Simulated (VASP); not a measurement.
Set up this calculation in VASP 6.6.1, as the native input.

```yaml
Task: relaxation of cell and atoms
Functional: PBE
Potentials_or_basis: VASP PAW PBE potentials, release 64 (P)
Cutoff: 600 eV
k_mesh: 6 × 6 × 6
Occupations: gaussian, width 0.1 eV
Spin: no spin polarisation
Dipole_correction: no
Further_INCAR_settings: ALGO = Normal; EDIFF = 1e-06; IBRION = 2; EDIFFG = -0.04; NSW = 90; ISIF = 3
```

The structure of P lies in POSCAR:

```
P
1.0
    1.9664915900     -3.4536998800      0.0000000000
    1.9664915900      3.4536998800      0.0000000000
    0.0000000000      0.0000000000      3.7240019200
P
4
Direct
    0.7500000000      0.2500000000      0.3554073800
    0.2500000000      0.7500000000      0.6445926200
    0.0000000000      0.0000000000      0.0000000000
    0.5000000000      0.5000000000      0.0000000000
```

The cell was generated, and may not be a known phase.

One way to write it, as run:

INCAR

```
SYSTEM = P
PREC = Accurate
ENCUT = 600
EDIFF = 1E-6
ISMEAR = 0
SIGMA = 0.1
LREAL = .False.
LASPH = .True.
NELM = 60
ALGO = Normal
ISIF = 3
LWAVE = .False.
LCHARG = .False.
GGA = PE
IBRION = 2
NSW = 90
EDIFFG = -0.04
```

KPOINTS

```
Automatic mesh
0
Gamma
  6 6 6
  0 0 0
```

Potentials or basis: VASP PAW PBE potentials, release 64 (P).

Command:

```sh
$ cat potpaw_PBE.64/P/POTCAR > POTCAR
$ mpirun -np 1 vasp_std > vasp.out
```

Results of the run:

```
Relaxed volume                        : 14.52 Å³/atom
Relaxed cell                          : a = 4.218 Å, b = 4.218 Å, c = 3.443 Å, α = 90.00°, β = 90.00°, γ = 108.54°
Space group after relaxing (to 0.1 Å) : Pm-3m (No. 221)
Energy gained by relaxing             : 849.5 meV/atom
Ionic steps                           : 20
Pressure after relaxing               : 0.0 GPa
Largest force after relaxing          : 0.020 eV/Å
Band gap on the k mesh                : zero (bands 10 and 11 overlap by 3.12 eV)
```

Run time: 4.1 min on 1 thread of Intel(R) Xeon(R) Platinum 8488C (Sapphire Rapids) (shared host), peak memory 0.19 GiB.
